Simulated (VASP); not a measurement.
## CuO: single point with PBEsol+U

Crystal: CuO.

```
CELL_PARAMETERS angstrom
2.83633 0.00000 0.00000
-1.41816 2.45633 0.00000
0.00000 0.00000 2.76811
ATOMIC_POSITIONS crystal
Cu 0.00000 0.00000 0.00000
O 0.66667 0.33333 0.50000
```

| Property | Result |
| --- | --- |
| Program | VASP 6.6.1 |
| Task | single point |
| Functional | PBEsol |
| Potentials or basis | VASP PAW PBE potentials, release 64 (Cu, O) |
| Cutoff | 600 eV |
| k mesh | 8 × 8 × 7 |
| Occupations | gaussian, width 0.05 eV |
| Spin | collinear spin |
| Starting moments | [0.25, 0.0] μB |
| Fixed moment | 0.25 μB |
| Hubbard terms | Cu d U = 3.0 eV |
| Dipole correction | no |
| Further INCAR settings | ALGO = Normal; EDIFF = 1e-06; NBANDS = 20 |

```yaml
Pressure: -11.2 GPa
Net_moment: 0.25 μB per cell
Site_moments: Cu +0.12; O +0.12 μB
Valence_electrons_inside_the_program's_atomic_spheres: Cu 9.85; O 4.86
```

Stress tensor (GPa, compression positive):
```
 -7.07   0.00   0.00
  0.00  -7.07   0.00
  0.00   0.00 -19.54
```

Eigenvalues of the final occupation matrices:
| site | spin | trace | eigenvalues |
| --- | --- | --- | --- |
| site 1 d | 1 | 4.69 | 0.90 0.90 0.96 0.96 0.96 |
| site 1 d | 2 | 4.56 | 0.85 0.85 0.95 0.95 0.96 |

It took 22 s on 1 thread of Intel Xeon 8481C, on a shared host, peak memory 0.17 GiB.

Caveat: the stress differs along the axes, from -20 to -7 GPa; the PAW data sets were made with another functional, which shifts forces and pressure a little; the total moment is fixed, so each spin has its own Fermi level and the state may be an excited one.
